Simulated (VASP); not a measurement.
Set up this calculation in VASP 6.6.1, as the native input.

```
Task                   : single point
Functional             : PBE
Dispersion             : D3(BJ)
Potentials or basis    : VASP PAW PBE potentials, release 64 (Ta_pv, O)
Cutoff                 : 520 eV
k mesh                 : 18 × 18 × 1
Occupations            : gaussian, width 0.1 eV
Spin                   : no spin polarisation
Dipole correction      : yes
Further INCAR settings : ALGO = Normal; EDIFF = 1e-06; NBANDS = 18; NELMDL = -8
```

The structure of TaO2 lies in POSCAR:

```
TaO2
1.0
    2.9660000000      0.0000000000      0.0000000000
   -1.4830000000      2.5686313476      0.0000000000
    0.0000000000      0.0000000000     32.0000000000
Ta O
1 2
Direct
    0.0000000000      0.0000000000      0.5000000000
    0.3333333333      0.6666666667      0.5388906250
    0.3333333333      0.6666666667      0.4611093750
```

The input as run:

INCAR

```
  PREC = Accurate
  ENCUT = 520
  EDIFF = 1E-6
  ISMEAR = 0
  SIGMA = 0.1
  LREAL = F
  LASPH = T
  NELM = 120
  ALGO = Normal
  ISIF = 2
  LWAVE = F
  LCHARG = F
  LDIPOL = T
  IDIPOL = 3
  DIPOL = 0.5 0.5 0.500
  GGA = PE
  IVDW = 12
  NBANDS = 18
  GGA_COMPAT = F
  NELMDL = -8
```

KPOINTS

```
regular mesh
0
Gamma
  18 18 1
```

Potentials or basis: VASP PAW PBE potentials, release 64 (Ta_pv, O).

Launch:

```bash
$ cat potpaw_PBE.64/Ta_pv/POTCAR potpaw_PBE.64/O/POTCAR > POTCAR
$ mpirun -np 1 vasp_std > vasp.out
```

It gave:

* Largest force: 1.387 eV/Å
* Band gap on the k mesh: zero (an odd number of electrons rules out a gap without spin polarisation)
* Dispersion energy per atom: -0.141 eV

Caveat: spin-orbit coupling is left out, which moves the levels of the heavy elements; an odd number of electrons without spin polarisation forces a metal; a magnetic or distorted state may lie lower.

Wall time 6.5 min on 1 thread of Intel Xeon 8259CL (shared host), peak memory 0.47 GiB.
